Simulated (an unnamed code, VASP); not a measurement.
## One calculation of Ir, two programs

```
Ir
1.0
     0.00000    1.90609    1.90609
     1.90609    0.00000    1.90609
     1.90609    1.90609    0.00000
Ir
1
Cartesian
  0.0000 0.0000 0.0000
```

Alike in both runs: task single point; functional LDA; k mesh 14 × 14 × 14; occupations gaussian, width 0.1 eV; no spin polarisation.

```csv
,VASP,unnamed code
version,VASP 6.6.1,unnamed code
potentials or method,"VASP PAW LDA potentials, release 64 (Ir), cutoff 520 eV","plane waves (420 eV) with PAW, scalar-relativistic"
valence electrons in the cell,9,17
```

|  | VASP | unnamed code | unnamed code less VASP |
| --- | --- | --- | --- |
| pressure (GPa) | 2.5 | -0.1 | -2.61 |

LDA's correlation is that of Perdew and Zunger in VASP and of Perdew and Wang (1992) in the unnamed code. VASP's potentials hold 9 valence electrons a cell and the unnamed code's 17, so a difference there can come from the potentials and not from the codes.

Neither program's run includes spin-orbit coupling.

Cost of the runs:

- unnamed code: 0.61 s of wall time on 2 threads of an Arm Neoverse V2, started by `dft run input.yaml --threads 2 --pin off --max-ram 5120MiB --backend cpu --events-out ev --progress --plain --runs-dir out`.

Each time is that of a single run on a host shared with other jobs, which can slow it. A run may also have computed things that aren't shown. The unnamed code was a development build.
